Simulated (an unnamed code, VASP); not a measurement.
SnPt in VASP and in the unnamed code

```xyz
4
Lattice="2.0135 3.4875 0.0000 -2.0135 3.4875 0.0000 0.0000 0.0000 5.3356" Properties=species:S:1:pos:R:3 pbc="T T T"
Pt    0.0000    0.0000    0.0000
Pt    0.0000    0.0000    2.6678
Sn   -0.0002    2.3251    1.3339
Sn   -0.0002    4.6499    4.0017
```

Alike in both runs: task single point; functional r2SCAN; k mesh 7 × 7 × 5; no spin polarisation.

|  | VASP | unnamed code |
| --- | --- | --- |
| version | VASP 6.6.1 | unnamed code |
| potentials or method | VASP PAW PBE potentials, release 64 (Pt, Sn_d) | PAW plane waves |
| plane-wave cutoff (eV) | 550 | 500 |
| occupations | methfessel-paxton of order 1, width 0.0326 eV | cold, width 0.0326 eV |
| valence electrons in the cell | 48 | 64 |

```tsv
	VASP	unnamed code	unnamed code less VASP
pressure (GPa)	14.6	14.1	-0.57
traceless stress, the component that is largest in VASP (GPa)	2.16	2.15	-0.013
```

VASP's potentials were made for PBE, not for r2SCAN. VASP's potentials hold 48 valence electrons a cell and the unnamed code's 64, so a difference there can come from the potentials and not from the codes. The unnamed code's warnings: structure snapped to symmetry.

Spin-orbit coupling is off throughout.
